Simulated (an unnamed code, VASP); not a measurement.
## LiTaO3: VASP beside the unnamed code

```
CELL_PARAMETERS angstrom
2.57700 1.48783 4.59433
-2.57700 1.48783 4.59433
0.00000 -2.97566 4.59433
ATOMIC_POSITIONS crystal
Li 0.28236 0.28236 0.28236
Li 0.78236 0.78236 0.78236
Ta 0.00042 0.00042 0.00042
Ta 0.50042 0.50042 0.50042
O 0.11483 0.36801 0.72549
O 0.72549 0.11483 0.36801
O 0.36801 0.72549 0.11483
O 0.22549 0.86801 0.61483
O 0.86801 0.61483 0.22549
O 0.61483 0.22549 0.86801
```

Alike in both runs: functional PBE; k mesh 5 × 5 × 5; occupations fermi-dirac, width 0.02 eV; no spin polarisation.

The unnamed code relaxed the structure, and its values are those at the end. VASP's run is a single point on that final structure, the one shown.

```csv
,VASP,unnamed code
version,VASP 6.6.1,unnamed code
potentials or method,"VASP PAW PBE potentials, release 64 (Li_sv, Ta_pv, O)","plane-wave PAW, scalar-relativistic"
plane-wave cutoff (eV),750,420
valence electrons in the cell,64,68
```

```tsv
	VASP	unnamed code	unnamed code less VASP
gap on the k mesh at the Fermi level (eV)	3.85	3.89	+0.035
pressure (GPa)	3.6	3.1	-0.48
rms of the force components (eV/Å)	0.038	0.008	-0.0296
```

VASP's potentials hold 64 valence electrons a cell and the unnamed code's 68, so a difference there can come from the potentials and not from the codes. The unnamed code's warnings: stress scf threshold loose.

Neither program's run includes spin-orbit coupling.

Run times:

- unnamed code: 14 s of wall time on 1 thread of an AMD EPYC 9R45 (Zen 5), started by `dft run input.yaml --threads 1 --pin off --max-ram 3072MiB --backend cpu --events-out ev --progress --plain --runs-dir out`.

Each time is that of a single run on a host shared with other jobs, which can slow it. The unnamed code's time covers its whole relaxation, of 4 steps. The unnamed code was a development build.
